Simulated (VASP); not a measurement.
# Sc3BBr (Pm-3m) in VASP: single point with PBE

Aim: the single point of Sc3BBr with PBE.

Everything below comes from runs of VASP 6.6.1. Logs are shortened: lines on timing, memory, paths and dates and some standing lists are left out, and cuts for length are marked.

### Step 1. The cell of the first run

It takes space group Pm-3m (No. 221, cubic). Conventional cell: a = 4.654 Å, b = 4.654 Å, c = 4.654 Å, α = 90.00°, β = 90.00°, γ = 90.00°. Sc (site symmetry 4/mmm) has 2 B at 2.33 Å within 3.1 Å. Within 4.3 Å of Br (site symmetry m-3m) lie 12 Sc at 3.29 Å and 8 B at 4.03 Å. B (site symmetry m-3m) has 6 Sc at 2.33 Å within 3.1 Å.

### Step 2. Single point, PBE

INCAR

```
SYSTEM = Sc3BBr
PREC = Accurate ; ENCUT = 500
EDIFF = 1E-6 ; ISMEAR = -1
SIGMA = 0.1 ; LREAL = .FALSE.
LASPH = .TRUE. ; NELM = 120
ALGO = Normal ; ISIF = 2
LWAVE = .FALSE. ; LCHARG = .FALSE.
GGA = PE ; NBANDS = 30
GGA_COMPAT = .FALSE.
```

KPOINTS

```
regular mesh
0
G
  7 7 7
  0 0 0
```

POSCAR

```
Sc3BBr
1.0
    4.6538480000      0.0000000000      0.0000000000
    0.0000000000      4.6538480000      0.0000000000
    0.0000000000      0.0000000000      4.6538480000
Sc Br B
3 1 1
Direct
    0.0000000000      0.5000000000      0.5000000000
    0.5000000000      0.0000000000      0.5000000000
    0.5000000000      0.5000000000      0.0000000000
    0.0000000000      0.0000000000      0.0000000000
    0.5000000000      0.5000000000      0.5000000000
```

Potentials or basis: VASP PAW PBE potentials, release 64 (Sc_sv, Br, B).

Started as:

```console
> cat potpaw_PBE.64/Sc_sv/POTCAR potpaw_PBE.64/Br/POTCAR potpaw_PBE.64/B/POTCAR > POTCAR
> mpirun -np 1 vasp_std > vasp.out
```

OUTCAR:

```text
SYSTEM = Sc3BBr
   PREC = Accurate
   ENCUT = 500
   EDIFF = 1E-6
   ISMEAR = -1
   LREAL = .FALSE.
   LASPH = .TRUE.
   NELM = 120
   ISIF = 2
   GGA = PE

 ion  position               nearest neighbor table
   1  0.000  0.500  0.500-   5 2.33   5 2.33   2 3.29   3 3.29   2 3.29   2 3.29   3 3.29   3 3.29
                             3 3.29   2 3.29
   2  0.500  0.000  0.500-   5 2.33   5 2.33   1 3.29   3 3.29   1 3.29   3 3.29   3 3.29   3 3.29
                             1 3.29   1 3.29
   3  0.500  0.500  0.000-   5 2.33   5 2.33   1 3.29   1 3.29   2 3.29   2 3.29   2 3.29   2 3.29
                             1 3.29   1 3.29
   4  0.000  0.000  0.000-
   5  0.500  0.500  0.500-   1 2.33   2 2.33   3 2.33   3 2.33   2 2.33   1 2.33

  LATTYP: Found a simple cubic cell.
 ALAT       =     4.6538480000

  Lattice vectors:

 A1 = (   4.6538480000,   0.0000000000,   0.0000000000)
 A2 = (   0.0000000000,   4.6538480000,   0.0000000000)
 A3 = (   0.0000000000,   0.0000000000,   4.6538480000)

Analysis of symmetry for initial positions (statically):
=====================================================================
 Subroutine PRICEL returns:
 Original cell was already a primitive cell.

 Routine SETGRP: Setting up the symmetry group for a
 simple cubic supercell.

 Subroutine GETGRP returns: Found 48 space group operations
 (whereof 48 operations were pure point group operations)
 out of a pool of 48 trial point group operations.

The static configuration has the point symmetry O_h .

Analysis of symmetry for dynamics (positions and initial velocities):
=====================================================================
 Subroutine PRICEL returns:
 Original cell was already a primitive cell.

 Routine SETGRP: Setting up the symmetry group for a
 simple cubic supercell.

 Subroutine GETGRP returns: Found 48 space group operations
 (whereof 48 operations were pure point group operations)
 out of a pool of 48 trial point group operations.

The dynamic configuration has the point symmetry O_h .

 Subroutine INISYM returns: Found 48 space group operations
 (whereof 48 operations are pure point group operations),
 and found     1 'primitive' translations

----------------------------------------------------------------------------------------
[... 92 lines left out ...]
   ENCUT  =  500.0 eV  36.75 Ry    6.06 a.u.   8.49  8.49  8.49*2*pi/ulx,y,z
   NELM   =    120;   NELMIN=  2; NELMDL= -5     # of ELM steps
   EDIFF  = 0.1E-05   stopping-criterion for ELM
   LREAL  =      F    real-space projection
   EDIFFG = 0.1E-04   stopping-criterion for IOM
   NSW    =      0    number of steps for IOM
   IBRION =     -1    ionic relax: 0-MD 1-quasi-New 2-CG
   NFREE  =      0    steps in history (QN), initial steepest desc. (CG)
   ISIF   =      2    stress and relaxation
   ISYM   =      2    0-nonsym 1-usesym 2-fastsym
   POTIM  = 0.5000    time-step for ionic-motion
   TEBEG  =    0.0;   TEEND  =   0.0 temperature during run
   PSTRESS=    0.0 pullay stress
   NELECT =      43.0000    total number of electrons
   NUPDOWN=      -1.0000    fix difference up-down
   EMIN   =  10.00;   EMAX   =-10.00  energy-range for DOS
   EFERMI =   0.00;   METHOD = LEGACY
   ISMEAR =    -1;   SIGMA  =   0.10  broadening in eV -4-tet -1-fermi 0-gaus
   EFERMI_NEDOS =   21; number of points for ismear=-14 and -15
   IALGO  =     38    algorithm
   IMIX   =      4    mixing-type and parameters
     AMIX     =   0.40;   BMIX     =  1.00
     AMIX_MAG =   1.60;   BMIX_MAG =  1.00
  volume/ion in A,a.u.               =      20.16       136.04
  Fermi-wavevector in a.u.,A,eV,Ry     =   1.232401  2.328901 20.664702  1.518813
  Thomas-Fermi vector in A             =   2.367173
   LORBIT       =      0    0 simple, 1 ext, 2 COOP (PROOUT), +10 PAW based schemes
   GGA     = PE    functional components
   LHFCALC =     F    Hartree Fock is set to
   AEXX    =    0.0000 exact exchange contribution
   IVDW    =     0    specifies the selected vdW correction
   LEPSILON=     F    determine dielectric tensor
   LRPA    =     F    only Hartree local field effects (RPA)
 non-spin polarized calculation
  energy-cutoff  :      500.00
  volume of cell :      100.79
 maximum number of plane-waves:      2580
 NGX is ok and might be reduce to    36

 number of electron      42.9999981 magnetization

 Free energy of the ion-electron system (eV)
  ---------------------------------------------------
  ext. energy  EPLUGINS =         0.00000000
  ---------------------------------------------------
  free energy    TOTEN  =       -28.23039124 eV

  energy without entropy =      -28.04824164  energy(sigma->0) =      -28.13931644

 E-fermi :   5.0766     XC(G=0): -10.0712

 val. band max:        5.0728308563   @ k =   0.2857   0.2857   0.1429
 cond. band min:       5.1210509565   @ k =   0.4286   0.2857   0.0000
 fundamental gap:      0.0482201002
 Fermi energy:         5.0765917833

 k-point     1 :       0.0000    0.0000    0.0000
  band No.  band energies     occupation
      1     -44.6175      2.00000
      2     -44.5603      2.00000
      3     -44.5603      2.00000
      4     -23.4189      2.00000
      5     -23.4189      2.00000
      6     -23.4189      2.00000
[... 649 lines left out ...]
     29       7.2537      0.00000
     30       7.9990      0.00000

------------------------ aborting loop because EDIFF is reached ----------------------------------------

  FORCE on cell =-STRESS in cart. coord.  units (eV):
  Direction    XX          YY          ZZ          XY          YZ          ZX
  --------------------------------------------------------------------------------------
  -------------------------------------------------------------------------------------
  Total        1.9242790      1.9242790      1.9242790     -0.0000000      0.0000000      0.0000000
  in kB       30.5873636     30.5873636     30.5873636     -0.0000000      0.0000000      0.0000000
  external PRESSURE =      30.5873636 kB  Pullay stress =       0.0000000 kB

 VOLUME and BASIS-vectors are now :
 -----------------------------------------------------------------------------
  energy-cutoff  :      500.00
  volume of cell :      100.79
      direct lattice vectors                 reciprocal lattice vectors
     4.653848000  0.000000000  0.000000000     0.214875948  0.000000000  0.000000000
     0.000000000  4.653848000  0.000000000     0.000000000  0.214875948  0.000000000
     0.000000000  0.000000000  4.653848000     0.000000000  0.000000000  0.214875948

 POSITION                                       TOTAL-FORCE (eV/Angst)
 -----------------------------------------------------------------------------------
      0.00000      2.32692      2.32692         0.000000      0.000000      0.000000
      2.32692      0.00000      2.32692         0.000000      0.000000      0.000000
      2.32692      2.32692      0.00000         0.000000      0.000000      0.000000
      0.00000      0.00000      0.00000         0.000000      0.000000      0.000000
      2.32692      2.32692      2.32692         0.000000      0.000000      0.000000
 -----------------------------------------------------------------------------------
    total drift:                                0.000000      0.000000      0.000000

  FREE ENERGIE OF THE ION-ELECTRON SYSTEM (eV)
  ---------------------------------------------------
  free  energy   TOTEN  =       -28.2303912395 eV

  energy  without entropy=      -28.0482416429  energy(sigma->0) =      -28.13931644
```

OSZICAR:

```text
N       E                     dE             d eps       ncg     rms          rms(c)
DAV:   1     0.714455623195E+03    0.71446E+03   -0.18887E+04  1200   0.141E+03
DAV:   2     0.415400785066E+02   -0.67292E+03   -0.66142E+03  1560   0.609E+02
DAV:   3    -0.323444134455E+02   -0.73884E+02   -0.71478E+02  2068   0.220E+02
DAV:   4    -0.373853107543E+02   -0.50409E+01   -0.49229E+01  1992   0.449E+01
DAV:   5    -0.375205839235E+02   -0.13527E+00   -0.13425E+00  1994   0.848E+00    0.200E+01
DAV:   6    -0.280881285986E+02    0.94325E+01   -0.50857E+01  1824   0.360E+01    0.898E+00
DAV:   7    -0.283111740189E+02   -0.22305E+00   -0.34667E+00  1840   0.975E+00    0.626E+00
DAV:   8    -0.282645732240E+02    0.46601E-01   -0.64451E-01  1808   0.329E+00    0.118E+00
DAV:   9    -0.282300662995E+02    0.34507E-01   -0.19802E-01  1848   0.220E+00    0.443E-01
DAV:  10    -0.282303111524E+02   -0.24485E-03   -0.94901E-03  1848   0.737E-01    0.221E-01
DAV:  11    -0.282304306578E+02   -0.11951E-03   -0.12369E-03  2000   0.257E-01    0.764E-02
DAV:  12    -0.282303939146E+02    0.36743E-04   -0.28032E-04  1904   0.149E-01    0.122E-02
DAV:  13    -0.282303922768E+02    0.16378E-05   -0.14771E-05  1720   0.342E-02    0.916E-03
DAV:  14    -0.282303912297E+02    0.10472E-05   -0.10299E-06  1040   0.107E-02    0.198E-03
DAV:  15    -0.282303912395E+02   -0.98544E-08   -0.27139E-07   960   0.669E-03
   1 F= -.28230391E+02 E0= -.28139316E+02  d E =-.182150E+00
```

Run time: 63 s. Hardware: 1 thread of Intel Xeon 8481C, shared host; peak memory 0.22 GiB.

Results:

```
Free energy            : -28.2304 eV
Pressure               : 3.1 GPa
Band gap on the k mesh : zero (an odd number of electrons rules out a gap without spin polarisation)
```

Levels at points of the mesh, in eV from the Fermi level:
```csv
k point,band 19,band 20,band 21,band 22,band 23,band 24,band 25,band 26
"(0.00, 0.00, 0.00)",-1.34,-1.34,-0.64,-0.64,-0.64,0.21,0.21,0.21
```

Caveat: the cell stands under pressure.

The gap in the log of VASP goes by the Fermi energy; the results here count the filled bands.